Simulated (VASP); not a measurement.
# BaY2 (P4_2/mnm) in VASP: further runs

The runs below take BaY2 through single point, with PBE.

All numbers are computed with VASP 6.6.1; they aren't measurements. Logs are shortened: lines on timing, memory, paths and dates and some standing lists are left out, and cuts for length are marked.

### Step 1. The cell of the first run

It takes space group P4_2/mnm (No. 136, tetragonal). Conventional cell: a = 6.384 Å, b = 6.384 Å, c = 6.209 Å, α = 90.00°, β = 90.00°, γ = 90.00°. Within 3.9 Å of Ba (site symmetry mmm) lie 6 Y at 2.97 to 3.47 Å. Within 3.9 Å of Y (site symmetry m2m) lie 3 Ba at 2.97 to 3.47 Å and 1 Y at 3.10 Å.

### Step 2. Single point, PBE

The input, INCAR:

```
SYSTEM = BaY2
PREC     = Accurate       ! precision mode
ENCUT    = 500            ! plane-wave cutoff, eV
EDIFF    = 1E-6           ! SCF threshold, eV
ISMEAR   = 0              ! smearing method
SIGMA    = 0.1            ! smearing width, eV
LREAL    = .False.        ! projectors in reciprocal space
LASPH    = .True.         ! aspherical terms in the spheres
NELM     = 300            ! most SCF steps
ALGO     = All            ! electronic algorithm
ISIF     = 2              ! what is computed and relaxed
LWAVE    = .False.        ! write WAVECAR
LCHARG   = .False.        ! write CHGCAR
GGA      = PE             ! functional
NBANDS   = 41             ! bands
GGA_COMPAT= .False.      
ISEARCH  = 1            
KPAR     = 4
```

The input, KPOINTS:

```
Automatic mesh
0
Gamma
  6 6 6
  0 0 0
```

The input, POSCAR:

```
BaY2
1.0
    6.3838170036      0.0000000000      0.0000000000
    0.0000000000      6.3838170036      0.0000000000
    0.0000000000      0.0000000000      6.2093942956
Ba Y
2 4
Direct
    0.0000000000      0.0000000000      0.0000000000
    0.5000000000      0.5000000000      0.5000000000
    0.3284926551      0.3284926551      0.0000000000
    0.1715073449      0.8284926551      0.5000000000
    0.6715073449      0.6715073449      0.0000000000
    0.8284926551      0.1715073449      0.5000000000
```

Potentials or basis: VASP PAW PBE potentials, release 64 (Ba_sv, Y_sv).

Launch:

```bash
$ cat potpaw_PBE.64/Ba_sv/POTCAR potpaw_PBE.64/Y_sv/POTCAR > POTCAR
$ mpirun -np 4 vasp_std > vasp.out
```

OUTCAR:

```text
SYSTEM = BaY2
   PREC = Accurate
   ENCUT = 500
   EDIFF = 1E-6
   ISMEAR = 0
   LREAL = .False.
   LASPH = .True.
   NELM = 300
   ISIF = 2
   GGA = PE

 ion  position               nearest neighbor table
   1  0.000  0.000  0.000-   3 2.97   5 2.97   4 3.47   6 3.47   4 3.47   6 3.47
   2  0.500  0.500  0.500-   4 2.97   6 2.97   5 3.47   3 3.47   3 3.47   5 3.47
   3  0.328  0.328  0.000-   1 2.97   5 3.10   2 3.47   2 3.47
   4  0.172  0.828  0.500-   2 2.97   6 3.10   1 3.47   1 3.47
   5  0.672  0.672  0.000-   1 2.97   3 3.10   2 3.47   2 3.47
   6  0.828  0.172  0.500-   2 2.97   4 3.10   1 3.47   1 3.47

  LATTYP: Found a simple tetragonal cell.
 ALAT       =     6.3838170036
 C/A-ratio  =     0.9726773640

  Lattice vectors:

 A1 = (   6.3838170036,   0.0000000000,   0.0000000000)
 A2 = (   0.0000000000,   6.3838170036,   0.0000000000)
 A3 = (   0.0000000000,   0.0000000000,   6.2093942956)

Analysis of symmetry for initial positions (statically):
=====================================================================
 Subroutine PRICEL returns:
 Original cell was already a primitive cell.

 Routine SETGRP: Setting up the symmetry group for a
 simple tetragonal supercell.

 Subroutine GETGRP returns: Found 16 space group operations
 (whereof  8 operations were pure point group operations)
 out of a pool of 16 trial point group operations.

The static configuration has the point symmetry D_2h.
 The point group associated with its full space group is D_4h.

Analysis of symmetry for dynamics (positions and initial velocities):
=====================================================================
 Subroutine PRICEL returns:
 Original cell was already a primitive cell.

 Routine SETGRP: Setting up the symmetry group for a
 simple tetragonal supercell.

 Subroutine GETGRP returns: Found 16 space group operations
 (whereof  8 operations were pure point group operations)
 out of a pool of 16 trial point group operations.

The dynamic configuration has the point symmetry D_2h.
 The point group associated with its full space group is D_4h.

 Subroutine INISYM returns: Found 16 space group operations
 (whereof  8 operations are pure point group operations),
 and found     1 'primitive' translations

----------------------------------------------------------------------------------------

                                     Primitive cell

  volume of cell :     253.0522

  direct lattice vectors                    reciprocal lattice vectors
     6.383817004  0.000000000  0.000000000     0.156646094  0.000000000  0.000000000
     0.000000000  6.383817004  0.000000000     0.000000000  0.156646094  0.000000000
     0.000000000  0.000000000  6.209394296     0.000000000  0.000000000  0.161046304

  length of vectors
     6.383817004  6.383817004  6.209394296     0.156646094  0.156646094  0.161046304

  position of ions in fractional coordinates (direct lattice)
     0.000000000  0.000000000  0.000000000
     0.500000000  0.500000000  0.500000000
     0.328492655  0.328492655  0.000000000
     0.171507345  0.828492655  0.500000000
     0.671507345  0.671507345  0.000000000
     0.828492655  0.171507345  0.500000000

  ion indices of the primitive-cell ions
   primitive index   ion index
                 1           1
                 2           2
                 3           3
                 4           4
                 5           5
                 6           6

----------------------------------------------------------------------------------------

 KPOINTS: Automatic mesh

Automatic generation of k-mesh.
 Grid dimensions read from file:
 generate k-points for:    6    6    6

 Generating k-lattice:

  Cartesian coordinates                     Fractional coordinates (reciprocal lattice)
     0.026107682  0.000000000  0.000000000     0.166666667  0.000000000  0.000000000
     0.000000000  0.026107682  0.000000000     0.000000000  0.166666667  0.000000000
     0.000000000  0.000000000  0.026841051     0.000000000  0.000000000  0.166666667

  Length of vectors
     0.026107682  0.026107682  0.026841051

  Shift w.r.t. Gamma in fractional coordinates (k-lattice)
     0.000000000  0.000000000  0.000000000

 Subroutine IBZKPT returns following result:
 ===========================================

 Found     40 irreducible k-points:

 Following reciprocal coordinates:
            Coordinates               Weight
  0.000000  0.000000  0.000000      1.000000
  0.166667  0.000000  0.000000      4.000000
  0.333333  0.000000  0.000000      4.000000
  0.500000  0.000000  0.000000      2.000000
  0.166667  0.166667  0.000000      4.000000
  0.333333  0.166667  0.000000      8.000000
[... 16 lines left out ...]
  0.333333  0.000000  0.333333      8.000000
  0.500000  0.000000  0.333333      4.000000
 [... further k-points ...]
   k-points           NKPTS =     40   k-points in BZ     NKDIM =     40   number of bands    NBANDS=     41
   number of dos      NEDOS =    301   number of ions     NIONS =      6
   total plane-waves  NPLWV = 110592
   dimension x,y,z NGX =    48 NGY =   48 NGZ =   48
   dimension x,y,z NGXF=    96 NGYF=   96 NGZF=   96
   ions per type =               2   4
   NGX,Y,Z   is equivalent  to a cutoff of  12.50, 12.50, 12.85 a.u.
   NGXF,Y,Z  is equivalent  to a cutoff of  25.00, 25.00, 25.70 a.u.
 SYSTEM =  BaY2
   PREC   = accura    normal or accurate (medium, high low for compatibility)
   ISTART =      0    job   : 0-new  1-cont  2-samecut
   ICHARG =      2    charge: 1-file 2-atom 10-const
   ISPIN  =      1    spin polarized calculation?
   LNONCOLLINEAR =      F non collinear calculations
   LSORBIT =      F    spin-orbit coupling
   LASPH  =      T    aspherical Exc in radial PAW
   ENCUT  =  500.0 eV  36.75 Ry    6.06 a.u.  11.64 11.64 11.32*2*pi/ulx,y,z
   NELM   =    300;   NELMIN=  2; NELMDL= -5     # of ELM steps
   EDIFF  = 0.1E-05   stopping-criterion for ELM
   LREAL  =      F    real-space projection
   EDIFFG = 0.1E-04   stopping-criterion for IOM
   NSW    =      0    number of steps for IOM
   IBRION =     -1    ionic relax: 0-MD 1-quasi-New 2-CG
   NFREE  =      0    steps in history (QN), initial steepest desc. (CG)
   ISIF   =      2    stress and relaxation
   ISYM   =      2    0-nonsym 1-usesym 2-fastsym
   POTIM  = 0.5000    time-step for ionic-motion
   TEBEG  =    0.0;   TEEND  =   0.0 temperature during run
   PSTRESS=    0.0 pullay stress
   NELECT =      64.0000    total number of electrons
   NUPDOWN=      -1.0000    fix difference up-down
   EMIN   =  10.00;   EMAX   =-10.00  energy-range for DOS
   EFERMI =   0.00;   METHOD = LEGACY
   ISMEAR =     0;   SIGMA  =   0.10  broadening in eV -4-tet -1-fermi 0-gaus
   EFERMI_NEDOS =   21; number of points for ismear=-14 and -15
   IALGO  =     58    algorithm
   IMIX   =      4    mixing-type and parameters
     AMIX     =   0.40;   BMIX     =  1.00
     AMIX_MAG =   1.60;   BMIX_MAG =  1.00
  volume/ion in A,a.u.               =      42.18       284.61
  Fermi-wavevector in a.u.,A,eV,Ry     =   1.035297  1.956427 14.583256  1.071839
  Thomas-Fermi vector in A             =   2.169633
   LORBIT       =      0    0 simple, 1 ext, 2 COOP (PROOUT), +10 PAW based schemes
   GGA     = PE    functional components
   LHFCALC =     F    Hartree Fock is set to
   AEXX    =    0.0000 exact exchange contribution
   IVDW    =     0    specifies the selected vdW correction
   LEPSILON=     F    determine dielectric tensor
   LRPA    =     F    only Hartree local field effects (RPA)
 non-spin polarized calculation
 Gauss-broadening in eV      SIGMA  =   0.10
  energy-cutoff  :      500.00
  volume of cell :      253.05
 maximum number of plane-waves:      6464
 NGX is ok and might be reduce to    48

 number of electron      63.9999992 magnetization

 Free energy of the ion-electron system (eV)
  ---------------------------------------------------
  ext. energy  EPLUGINS =         0.00000000
  ---------------------------------------------------
  free energy    TOTEN  =       -23.15342260 eV

  energy without entropy =      -23.10573033  energy(sigma->0) =      -23.12957646

 E-fermi :   2.0413     XC(G=0):  -8.4697

 val. band max:        2.0394996723   @ k =   0.0000   0.0000   0.1667
 cond. band min:       2.0434555767   @ k =   0.5000   0.5000   0.0000
 fundamental gap:      0.0039559044
 Fermi energy:         2.0413121063

 k-point     1 :       0.0000    0.0000    0.0000
  band No.  band energies     occupation
      1     -41.2192      2.00000
      2     -41.2155      2.00000
      3     -41.1604      2.00000
      4     -41.1604      2.00000
      5     -26.0039      2.00000
      6     -25.9771      2.00000
[... 33 lines left out ...]
     40       3.9071      0.00000
     41       3.9976      0.00000

 k-point     2 :       0.1667    0.0000    0.0000
  band No.  band energies     occupation
      1     -41.2188      2.00000
      2     -41.2156      2.00000
      3     -41.1606      2.00000
      4     -41.1605      2.00000
      5     -26.0017      2.00000
      6     -25.9785      2.00000
[... 33 lines left out ...]
     40       3.7109      0.00000
     41       4.1440      0.00000

 k-point     3 :       0.3333    0.0000    0.0000
  band No.  band energies     occupation
      1     -41.2180      2.00000
      2     -41.2161      2.00000
      3     -41.1608      2.00000
      4     -41.1607      2.00000
      5     -25.9958      2.00000
      6     -25.9824      2.00000
[... 33 lines left out ...]
     40       4.0663      0.00000
     41       4.1118      0.00000

 k-point     4 :       0.5000    0.0000    0.0000
  band No.  band energies     occupation
      1     -41.2169      2.00000
      2     -41.2169      2.00000
      3     -41.1609      2.00000
      4     -41.1609      2.00000
      5     -25.9887      2.00000
      6     -25.9887      2.00000
[... 825 lines left out ...]
     40       3.8198      0.00000
     41       4.2512      0.00000

 k-point    23 :       0.3333    0.0000    0.3333
  band No.  band energies     occupation
      1     -41.2175      2.00000
      2     -41.2165      2.00000
      3     -41.1608      2.00000
      4     -41.1608      2.00000
      5     -25.9955      2.00000
      6     -25.9888      2.00000
[... 33 lines left out ...]
     40       3.8151      0.00000
     41       3.9342      0.00000

 k-point    24 :       0.5000    0.0000    0.3333
  band No.  band energies     occupation
      1     -41.2169      2.00000
      2     -41.2169      2.00000
      3     -41.1609      2.00000
      4     -41.1609      2.00000
      5     -25.9917      2.00000
      6     -25.9917      2.00000
[... 33 lines left out ...]
     40       3.4330      0.00000
     41       3.9836      0.00000

 [... further k-points ...]

------------------------ aborting loop because EDIFF is reached ----------------------------------------

  FORCE on cell =-STRESS in cart. coord.  units (eV):
  Direction    XX          YY          ZZ          XY          YZ          ZX
  --------------------------------------------------------------------------------------
  -------------------------------------------------------------------------------------
  Total        0.3938797      0.3938797      0.3162503      0.0000000      0.0000000      0.0000000
  in kB        2.4938139      2.4938139      2.0023106      0.0000000      0.0000000      0.0000000
  external PRESSURE =       2.3299795 kB  Pullay stress =       0.0000000 kB

 VOLUME and BASIS-vectors are now :
 -----------------------------------------------------------------------------
  energy-cutoff  :      500.00
  volume of cell :      253.05
      direct lattice vectors                 reciprocal lattice vectors
     6.383817004  0.000000000  0.000000000     0.156646094  0.000000000  0.000000000
     0.000000000  6.383817004  0.000000000     0.000000000  0.156646094  0.000000000
     0.000000000  0.000000000  6.209394296     0.000000000  0.000000000  0.161046304

 POSITION                                       TOTAL-FORCE (eV/Angst)
 -----------------------------------------------------------------------------------
      0.00000      0.00000      0.00000        -0.000000      0.000000      0.000000
      3.19191      3.19191      3.10470        -0.000000      0.000000      0.000000
      2.09704      2.09704      0.00000         0.042858      0.042858      0.000000
      1.09487      5.28895      3.10470        -0.042858      0.042858      0.000000
      4.28678      4.28678      0.00000        -0.042858     -0.042858      0.000000
      5.28895      1.09487      3.10470         0.042858     -0.042858      0.000000
 -----------------------------------------------------------------------------------
    total drift:                                0.000000     -0.000000     -0.000000

  FREE ENERGIE OF THE ION-ELECTRON SYSTEM (eV)
  ---------------------------------------------------
  free  energy   TOTEN  =       -23.1534225953 eV

  energy  without entropy=      -23.1057345165  energy(sigma->0) =      -23.12957856
```

Wall time 1.8 min (4 MPI ranks of Intel Xeon Platinum 8559C (Emerald Rapids), shared host); peak memory 0.88 GiB.

What came out:

* Free energy: -23.1534 eV
* Pressure: 0.2 GPa
* Largest force: 0.061 eV/Å
* Band gap on the k mesh: zero (bands 32 and 33 overlap by 0.27 eV)

Forces in eV/Å, atoms in the order of the input:
```
Ba   0.000  0.000  0.000
Ba   0.000  0.000  0.000
Y    0.043  0.043  0.000
Y   -0.043  0.043  0.000
Y   -0.043 -0.043  0.000
Y    0.043 -0.043  0.000
```

Caveat: spin-orbit coupling is left out, which moves the levels of the heavy elements.

### Step 3. Single point, PBE

The input, INCAR:

```
  PREC = Accurate
  ENCUT = 500
  EDIFF = 1E-6
  ISMEAR = 0
  SIGMA = 0.1
  LREAL = F
  LASPH = T
  NELM = 300
  ALGO = All
  ISIF = 2
  LWAVE = F
  LCHARG = T
  GGA = PE
  LVHAR = T
  NBANDS = 41
  GGA_COMPAT = F
  ISEARCH = 1
  KPAR = 4
```

The input, KPOINTS:

```
Automatic mesh
0
Gamma
  4 4 4
```

The input, POSCAR:

```
BaY2
1.0
    6.3768214570      0.0000000000      0.0000000000
    0.0000000000      6.3768214570      0.0000000000
    0.0000000000      0.0000000000      6.2161688774
Ba Y
2 4
Direct
    0.0000000000      0.0000000000      0.0000000000
    0.5000000000      0.5000000000      0.5000000000
    0.3291896852      0.3291896852      0.0000000000
    0.1708103148      0.8291896852      0.5000000000
    0.6708103148      0.6708103148      0.0000000000
    0.8291896852      0.1708103148      0.5000000000
```

Potentials or basis: VASP PAW PBE potentials, release 64 (Ba_sv, Y_sv).

Launch:

```bash
$ cat potpaw_PBE.64/Ba_sv/POTCAR potpaw_PBE.64/Y_sv/POTCAR > POTCAR
$ mpirun -np 4 vasp_std > vasp.out
```

Wall time 2.1 min (4 MPI ranks of AMD EPYC 7R43 (Zen 3), shared host); peak memory 0.53 GiB.

It converged, with:

```yaml
Free_energy: -23.1110 eV
Pressure: 0.3 GPa
Largest_force: 0.035 eV/Å
Band_gap_on_the_k_mesh: zero (bands 32 and 33 overlap by 0.23 eV)
```

Forces in eV/Å, atoms in the order of the input:
```
Ba   0.000  0.000  0.000
Ba   0.000  0.000  0.000
Y    0.025  0.025  0.000
Y   -0.025  0.025  0.000
Y   -0.025 -0.025  0.000
Y    0.025 -0.025  0.000
```

Levels at points of the mesh, in eV from the Fermi level:
```tsv
k point	band 29	band 30	band 31	band 32	band 33	band 34	band 35	band 36
(0.00, 0.00, 0.00)	-0.24	-0.24	-0.22	-0.22	-0.22	0.42	0.50	0.70
(0.50, 0.00, 0.00)	-0.48	-0.48	-0.21	-0.21	0.58	0.58	0.72	0.72
(0.50, 0.50, 0.00)	-0.78	-0.78	-0.02	-0.02	0.54	0.54	0.66	0.66
(0.00, 0.00, 0.50)	-0.56	-0.56	-0.54	-0.54	-0.19	-0.19	-0.02	-0.02
(0.50, 0.00, 0.50)	-1.03	-1.03	-0.31	-0.31	0.58	0.58	0.65	0.65
(0.50, 0.50, 0.50)	-0.85	-0.85	-0.52	-0.52	0.44	0.44	0.55	0.55
```

Caveat: spin-orbit coupling is left out, which moves the levels of the heavy elements.

The gap in the log of VASP goes by the Fermi energy; the results here count the filled bands.